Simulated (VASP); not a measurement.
# Hf8O15 (a cell with a defect) in VASP: relaxation of the atoms with PBE

Aim: the relaxation of the atoms of Hf8O15 (a cell with a defect) with PBE.

Everything below comes from runs of VASP 6.6.1. Logs are shortened: lines on timing, memory, paths and dates and some standing lists are left out, and cuts for length are marked.

### Step 1. The cell of the first run

The cell holds a defect, 23 atoms: a = 7.117 Å, b = 7.117 Å, c = 7.117 Å, α = 60.00°, β = 60.00°, γ = 60.00°.

### Step 2. Relaxation of the atoms, PBE, collinear spin (atoms taken out)

INCAR reads:

```
SYSTEM = Hf8O15
ALGO     = Normal         ! electronic algorithm
EDIFF    = 1E-7           ! SCF threshold, eV
EDIFFG   = -0.03          ! ionic threshold
ENCUT    = 520            ! plane-wave cutoff, eV
GGA      = PE             ! functional
IBRION   = 2              ! ionic algorithm
ISIF     = 2              ! what is computed and relaxed
ISMEAR   = -1             ! smearing method
ISPIN    = 2              ! spin polarisation
KPAR     = 4            
LASPH    = .True.         ! aspherical terms in the spheres
LCHARG   = .False.        ! write CHGCAR
LMAXMIX  = 4              ! l up to which the mixer works
LORBIT   = 11             ! projections on sites
LREAL    = Auto         
LWAVE    = .False.        ! write WAVECAR
MAGMOM   = 0 0 0 0.5 0 0.5 0.5 0.5 0 0 0 0 0 0 0 0 0 0 0 0 0 0 0 ! initial moments
NELM     = 150            ! most SCF steps
NSW      = 60             ! ionic steps
PREC     = Accurate       ! precision mode
SIGMA    = 0.01           ! smearing width, eV
```

KPOINTS reads:

```
k-points
0
Gamma
  3 3 3
  0 0 0
```

POSCAR reads:

```
Hf8O15
1.0
    0.0000000000      5.0321592200      5.0321592200
    5.0321592200      0.0000000000      5.0321592200
    5.0321592200      5.0321592200      0.0000000000
Hf O
8 15
Direct
    0.0000000000      0.0000000000      0.0000000000
    0.0000000000      0.0000000000      0.5000000000
    0.0000000000      0.5000000000      0.0000000000
    0.0000000000      0.5000000000      0.5000000000
    0.5000000000      0.0000000000      0.0000000000
    0.5000000000      0.0000000000      0.5000000000
    0.5000000000      0.5000000000      0.0000000000
    0.5000000000      0.5000000000      0.5000000000
    0.3750000000      0.3750000000      0.8750000000
    0.3750000000      0.8750000000      0.3750000000
    0.3750000000      0.8750000000      0.8750000000
    0.8750000000      0.3750000000      0.3750000000
    0.8750000000      0.3750000000      0.8750000000
    0.8750000000      0.8750000000      0.3750000000
    0.8750000000      0.8750000000      0.8750000000
    0.1250000000      0.1250000000      0.1250000000
    0.1250000000      0.1250000000      0.6250000000
    0.1250000000      0.6250000000      0.1250000000
    0.1250000000      0.6250000000      0.6250000000
    0.6250000000      0.1250000000      0.1250000000
    0.6250000000      0.1250000000      0.6250000000
    0.6250000000      0.6250000000      0.1250000000
    0.6250000000      0.6250000000      0.6250000000
```

Potentials or basis: VASP PAW PBE potentials, release 64 (Hf_pv, O).

On the command line:

```console
> cat potpaw_PBE.64/Hf_pv/POTCAR potpaw_PBE.64/O/POTCAR > POTCAR
> mpirun -np 4 vasp_std > vasp.out
```

OUTCAR:

```text
SYSTEM = Hf8O15
   EDIFF = 1E-7
   EDIFFG = -0.03
   ENCUT = 520
   GGA = PE
   IBRION = 2
   ISIF = 2
   ISMEAR = -1
   ISPIN = 2
   LASPH = .True.
   LORBIT = 11
   LREAL = Auto
   NELM = 150
   NSW = 60
   PREC = Accurate

 ion  position               nearest neighbor table
   1  0.000  0.000  0.000-  11 2.18  13 2.18  14 2.18  15 2.18  16 2.18  17 2.18  18 2.18  20 2.18
                             5 3.56   2 3.56   3 3.56   2 3.56   4 3.56   6 3.56   3 3.56   4 3.56
   2  0.000  0.000  0.500-  10 2.18  12 2.18  14 2.18  15 2.18  16 2.18  17 2.18  19 2.18  21 2.18
                             6 3.56   1 3.56   4 3.56   1 3.56   3 3.56   5 3.56   3 3.56   4 3.56
   3  0.000  0.500  0.000-   9 2.18  12 2.18  13 2.18  15 2.18  16 2.18  18 2.18  19 2.18  22 2.18
                             7 3.56   1 3.56   4 3.56   2 3.56   4 3.56   8 3.56   1 3.56   2 3.56
   4  0.000  0.500  0.500-  12 2.18  13 2.18  14 2.18  17 2.18  18 2.18  19 2.18  23 2.18   3 3.56
                             8 3.56   2 3.56   1 3.56   3 3.56   7 3.56   1 3.56   2 3.56   6 3.56
   5  0.500  0.000  0.000-   9 2.18  10 2.18  11 2.18  15 2.18  16 2.18  20 2.18  21 2.18  22 2.18
                             7 3.56   1 3.56   6 3.56   2 3.56   6 3.56   8 3.56   3 3.56   7 3.56
   6  0.500  0.000  0.500-  10 2.18  11 2.18  14 2.18  17 2.18  20 2.18  21 2.18  23 2.18   5 3.56
                             8 3.56   2 3.56   1 3.56   5 3.56   7 3.56   4 3.56   7 3.56   8 3.56
   7  0.500  0.500  0.000-   9 2.18  11 2.18  13 2.18  18 2.18  20 2.18  22 2.18  23 2.18   5 3.56
                             8 3.56   3 3.56   4 3.56   6 3.56   8 3.56   1 3.56   5 3.56   6 3.56
   8  0.500  0.500  0.500-   9 2.18  10 2.18  12 2.18  19 2.18  21 2.18  22 2.18  23 2.18   6 3.56
                             7 3.56   4 3.56   3 3.56   5 3.56   7 3.56   2 3.56   5 3.56   6 3.56
   9  0.375  0.375  0.875-   3 2.18   5 2.18   7 2.18   8 2.18
  10  0.375  0.875  0.375-   2 2.18   5 2.18   6 2.18   8 2.18
  11  0.375  0.875  0.875-   1 2.18   5 2.18   6 2.18   7 2.18
  12  0.875  0.375  0.375-   2 2.18   3 2.18   4 2.18   8 2.18
  13  0.875  0.375  0.875-   1 2.18   3 2.18   4 2.18   7 2.18
  14  0.875  0.875  0.375-   1 2.18   2 2.18   4 2.18   6 2.18
  15  0.875  0.875  0.875-   1 2.18   2 2.18   3 2.18   5 2.18
  16  0.125  0.125  0.125-   1 2.18   2 2.18   3 2.18   5 2.18
  17  0.125  0.125  0.625-   1 2.18   2 2.18   4 2.18   6 2.18
  18  0.125  0.625  0.125-   1 2.18   3 2.18   4 2.18   7 2.18
  19  0.125  0.625  0.625-   2 2.18   3 2.18   4 2.18   8 2.18
  20  0.625  0.125  0.125-   1 2.18   5 2.18   6 2.18   7 2.18
  21  0.625  0.125  0.625-   2 2.18   5 2.18   6 2.18   8 2.18
  22  0.625  0.625  0.125-   3 2.18   5 2.18   7 2.18   8 2.18
  23  0.625  0.625  0.625-   4 2.18   6 2.18   7 2.18   8 2.18

  LATTYP: Found a face centered cubic cell.
 ALAT       =    10.0643184400

  Lattice vectors:

 A1 = (   0.0000000000,   5.0321592200,   5.0321592200)
 A2 = (   5.0321592200,   0.0000000000,   5.0321592200)
 A3 = (   5.0321592200,   5.0321592200,   0.0000000000)

Analysis of symmetry for initial positions (statically):
=====================================================================
[... 216 lines left out ...]

  FORCE on cell =-STRESS in cart. coord.  units (eV):
  Direction    XX          YY          ZZ          XY          YZ          ZX
  --------------------------------------------------------------------------------------
  -------------------------------------------------------------------------------------
  Total        7.1781436      7.1781436      7.1781436      0.0000000     -0.0000000      0.0000000
  in kB       45.1262878     45.1262878     45.1262878      0.0000000     -0.0000000      0.0000000
  external PRESSURE =      45.1262878 kB  Pullay stress =       0.0000000 kB
[... 341 lines left out ...]
 number of electron     170.0000003 magnetization       0.0000000

 number of electron     170.0000003 magnetization      -0.0000000

 Free energy of the ion-electron system (eV)
  ---------------------------------------------------
  ext. energy  EPLUGINS =         0.00000000
  ---------------------------------------------------
  free energy    TOTEN  =      -230.91469066 eV

  energy without entropy =     -230.91469066  energy(sigma->0) =     -230.91469066

 E-fermi :   7.1593     XC(G=0): -11.8259

 val. band max:        6.8421228981   @ k =  -0.3333   0.3333   0.0000
 cond. band min:       8.0101518634   @ k =   0.0000   0.0000   0.0000
 fundamental gap:      1.1680289653
 Fermi energy:         7.1592831895

 spin component 1

 k-point     1 :       0.0000    0.0000    0.0000
  band No.  band energies     occupation
      1     -25.9877      1.00000
      2     -25.8743      1.00000
      3     -25.8743      1.00000
      4     -25.8533      1.00000
      5     -25.8533      1.00000
      6     -25.8533      1.00000
[... 389 lines left out ...]
     96       9.1976      0.00000
     97       9.2778      0.00000
 Fermi energy:         7.1592831895

 spin component 2

 k-point     1 :       0.0000    0.0000    0.0000
  band No.  band energies     occupation
      1     -25.9877      1.00000
      2     -25.8743      1.00000
      3     -25.8743      1.00000
      4     -25.8533      1.00000
      5     -25.8533      1.00000
      6     -25.8533      1.00000
[... 389 lines left out ...]
     96       9.1976      0.00000
     97       9.2778      0.00000
 [bands above 97 left out]

------------------------ aborting loop because EDIFF is reached ----------------------------------------

  FORCE on cell =-STRESS in cart. coord.  units (eV):
  Direction    XX          YY          ZZ          XY          YZ          ZX
  --------------------------------------------------------------------------------------
  -------------------------------------------------------------------------------------
  Total        7.0565883      7.0565883      7.0565883     -0.0000000     -0.0000000      0.0000000
  in kB       44.3621149     44.3621149     44.3621149     -0.0000000     -0.0000000      0.0000000
  external PRESSURE =      44.3621149 kB  Pullay stress =       0.0000000 kB
[... 38 lines left out ...]
  FREE ENERGIE OF THE ION-ELECTRON SYSTEM (eV)
  ---------------------------------------------------
  free  energy   TOTEN  =      -230.9146906635 eV

  energy  without entropy=     -230.9146906635  energy(sigma->0) =     -230.91469066

 reached required accuracy - stopping structural energy minimisation

 total charge

# of ion       s       p       d       tot
------------------------------------------
    1        0.297   6.589   1.393   8.280
    2        0.297   6.589   1.393   8.280
    3        0.297   6.589   1.393   8.280
    4        0.298   6.575   1.412   8.285
    5        0.297   6.589   1.393   8.280
    6        0.298   6.575   1.412   8.285
[... 15 lines left out ...]
   22        1.564   3.557   0.000   5.121
   23        1.567   3.531   0.000   5.098
--------------------------------------------------
tot         25.831 106.067  11.222 143.119

 magnetization (x)

# of ion       s       p       d       tot
------------------------------------------
    1        0.000  -0.000   0.000   0.000
    2        0.000  -0.000   0.000   0.000
    3        0.000  -0.000   0.000   0.000
    4       -0.000   0.000  -0.000  -0.000
    5        0.000  -0.000   0.000   0.000
    6       -0.000   0.000  -0.000  -0.000
[... 15 lines left out ...]
   22        0.000  -0.000   0.000   0.000
   23       -0.000   0.000   0.000  -0.000
--------------------------------------------------
tot         -0.000  -0.000  -0.000  -0.000
```

OSZICAR:

```text
N       E                     dE             d eps       ncg     rms          rms(c)
DAV:   1     0.117020955189E+04    0.11702E+04   -0.97137E+04  1648   0.166E+03
DAV:   2    -0.185913289451E+03   -0.13561E+04   -0.13108E+04  2024   0.436E+02
[... 76 lines left out ...]
DAV:   2    -0.230914737061E+03   -0.37342E-03   -0.47030E-03  1840   0.238E-01    0.241E-01
DAV:   3    -0.230914693009E+03    0.44052E-04   -0.21961E-04  2048   0.718E-02    0.112E-01
DAV:   4    -0.230914691007E+03    0.20015E-05   -0.68511E-05  1984   0.290E-02    0.369E-02
DAV:   5    -0.230914690647E+03    0.35995E-06   -0.11359E-05  2082   0.146E-02    0.102E-02
DAV:   6    -0.230914690704E+03   -0.56956E-07   -0.24409E-06  1849   0.549E-03    0.554E-03
DAV:   7    -0.230914690664E+03    0.40814E-07   -0.40374E-07  1488   0.267E-03
   7 F= -.23091469E+03 E0= -.23091469E+03  d E =-.275889E-02  mag=     0.0000
```

It took 13 min on 4 MPI ranks of Intel Xeon 6975P-C (Granite Rapids), shared host; peak memory 0.64 GiB.

What came out:

```yaml
Free_energy: -230.9147 eV
Energy_gained_by_relaxing: 5.4 meV/atom
Ionic_steps: 7
Pressure_after_relaxing: 4.4 GPa
Largest_force_after_relaxing: 0.024 eV/Å
Band_gap_on_the_k_mesh: 1.17 eV
Net_moment: 0.00 μB per cell
Valence_electrons_inside_the_program's_atomic_spheres: Hf 8.28, 8.29 (each value once); O 5.13, 5.11, 5.15, 5.12, 5.10 (each value once)
```

Forces in eV/Å, atoms in the order of the input:
```
Hf   0.001  0.001  0.001
Hf  -0.001 -0.001  0.001
Hf  -0.001  0.001 -0.001
Hf  -0.014  0.014  0.014
Hf   0.001 -0.001 -0.001
Hf   0.014 -0.014  0.014
Hf   0.014  0.014 -0.014
Hf  -0.014 -0.014 -0.014
O    0.000  0.000  0.004
O    0.000  0.004  0.000
O   -0.004  0.000  0.000
O    0.004  0.000  0.000
O    0.000 -0.004  0.000
O    0.000  0.000 -0.004
O    0.000  0.000  0.000
O    0.000  0.000  0.000
O    0.000  0.000 -0.007
O    0.000 -0.007  0.000
O    0.007  0.000  0.000
O   -0.007  0.000  0.000
O    0.000  0.007  0.000
O    0.000  0.000  0.007
O    0.000  0.000  0.000
```

The path:
```tsv
step	energy change (eV)	largest force (eV/Å)	pressure (GPa)
1	0.0000	0.5735	4.51
2	-0.0875	0.2564	4.37
3	-0.1069	0.2820	4.40
4	-0.1189	0.2810	4.40
5	-0.1209	0.1412	4.39
6	-0.1233	0.0459	4.46
7	-0.1237	0.0240	4.44
```

Final structure:
```
Hf O
1.0
     0.00000    5.03216    5.03216
     5.03216    0.00000    5.03216
     5.03216    5.03216    0.00000
Hf O
8 15
Direct
  0.00130 0.00130 0.00130
  0.00130 0.00130 0.49610
  0.00130 0.49610 0.00130
  0.00413 0.49862 0.49862
  0.49610 0.00130 0.00130
  0.49862 0.00413 0.49862
  0.49862 0.49862 0.00413
  0.49862 0.49862 0.49862
  0.37257 0.37257 0.87743
  0.37257 0.87743 0.37257
  0.37257 0.87743 0.87743
  0.87743 0.37257 0.37257
  0.87743 0.37257 0.87743
  0.87743 0.87743 0.37257
  0.87500 0.87500 0.87500
  0.12500 0.12500 0.12500
  0.13042 0.13042 0.61958
  0.13042 0.61958 0.13042
  0.13042 0.61958 0.61958
  0.61958 0.13042 0.13042
  0.61958 0.13042 0.61958
  0.61958 0.61958 0.13042
  0.62500 0.62500 0.62500
```

Caveat: the cell differs from its parent crystal (atoms taken out); spin-orbit coupling is left out, which moves the levels of the heavy elements.
